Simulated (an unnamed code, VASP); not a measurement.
**ZnCu in VASP and in the unnamed code**

```
Zn Cu
1.0
     4.40317    0.00000    0.00000
     0.00000    5.20968    0.00000
     0.00000    0.00000    5.07345
Zn Cu
4 4
Direct
  0.50000 0.25000 0.13274
  0.50000 0.75000 0.13274
  0.00000 0.25000 0.86726
  0.00000 0.75000 0.86726
  0.00000 0.25001 0.37426
  0.00000 0.74999 0.37426
  0.50000 0.24999 0.62574
  0.50000 0.75001 0.62574
```

Alike in both runs: functional PBE; k mesh 4 × 4 × 4; occupations gaussian, width 0.1 eV; no spin polarisation.

The unnamed code relaxed the structure, and its values are those at the end. VASP's run is a single point on that final structure, the one shown.

|  | VASP | unnamed code |
| --- | --- | --- |
| version | VASP 6.6.1 | unnamed code |
| potentials or method | VASP PAW PBE potentials, release 64 (Zn, Cu) | scalar-relativistic, plane waves, PAW |
| plane-wave cutoff (eV) | 520 | 420 |
| valence electrons in the cell | 92 | 124 |

The unnamed code gave:

| Property | Result |
| --- | --- |
| gap on the k mesh at the Fermi level (eV) | none |
| pressure (GPa) | 0.1 |
| rms of the force components (eV/Å) | 0.005 |

What did VASP give for the same quantities?

gap on the k mesh at the Fermi level (eV): none; pressure (GPa): 0.6; rms of the force components (eV/Å): 0.003.

A gap of «none» marks a metal or a gap that the smearing closes. VASP's potentials hold 92 valence electrons a cell and the unnamed code's 124, so a difference there can come from the potentials and not from the codes.

Run times:

|  | VASP | unnamed code |
| --- | --- | --- |
| wall time | not given | 8.0 min |
| run on | 1 core | 1 thread |
| processor | Intel Xeon Platinum 8259CL (Skylake/Cascade Lake) | not recorded |
| launch command | `mpirun -np 1 vasp_std > vasp.out` | `dft run input.yaml --threads 1 --pin off --max-ram 2560MiB --backend cpu --events-out ev --progress --plain --runs-dir out` |

Each run was timed once on a shared host, so it is rough. The unnamed code's time covers its whole relaxation, of 13 steps. The unnamed code was a development build. These times show the scale of the cost.
